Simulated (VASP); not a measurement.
The system is Si2Br3.

```
Si Br
1.0
     7.29370    0.00000    0.00000
    -3.64685    6.31653    0.00000
     0.00000    0.00000    3.77333
Si Br
2 3
Direct
  0.33333 0.66667 0.50000
  0.66667 0.33333 0.50000
  0.50000 0.00000 0.00000
  0.00000 0.50000 0.00000
  0.50000 0.50000 0.00000
```

The cell was generated, and may not be a known phase.

| Property | Result |
| --- | --- |
| Program | VASP 6.6.1 |
| Task | relaxation of cell and atoms |
| Functional | PBE |
| Potentials or basis | VASP PAW PBE potentials, release 64 (Si, Br) |
| Cutoff | 600 eV |
| k mesh | 3 × 3 × 4 |
| Occupations | gaussian, width 0.1 eV |
| Spin | no spin polarisation |

At the start: pressure -0.0 GPa; volume 34.77 Å³/atom.

Q: How do energy, volume and symmetry change on relaxing?

A: Over 5 steps the energy falls by 12.4 meV/atom and the volume is 35.21 Å³/atom (+1.3 %); space group P6/mmm (No. 191, to 0.1 Å) before and after.

The path:
```
step  energy change (eV)  largest force (eV/Å)  pressure (GPa)  volume (Å³)
   1              0.0000                0.0000           -0.03       173.84
   2             -0.0452                0.0000            0.18       173.63
   3             -0.0582                0.0000            0.39       173.40
   4             -0.0584                0.0000            0.42       173.36
   5             -0.0620                0.0000            0.02       176.05
```

Final structure:
```
Si Br
1.0
     7.47219    0.00000    0.00000
    -3.73610    6.47111    0.00000
     0.00000    0.00000    3.64097
Si Br
2 3
Direct
  0.33333 0.66667 0.50000
  0.66667 0.33333 0.50000
  0.50000 0.00000 0.00000
  0.00000 0.50000 0.00000
  0.50000 0.50000 0.00000
```

Caveat: the k points lie up to 0.43 Å⁻¹ apart in the final cell, too coarse for converged energies and pressures of a metal; an odd number of electrons without spin polarisation forces a metal; a magnetic or distorted state may lie lower.

Timing: the PBE cell relaxation behind this (5 atoms in its input) took 2 min of wall time on one MPI rank of Intel Xeon Platinum 8488C (Sapphire Rapids). Command: `mpirun -np 1 vasp_std > vasp.out`. The host was shared with other jobs, which can slow a run.
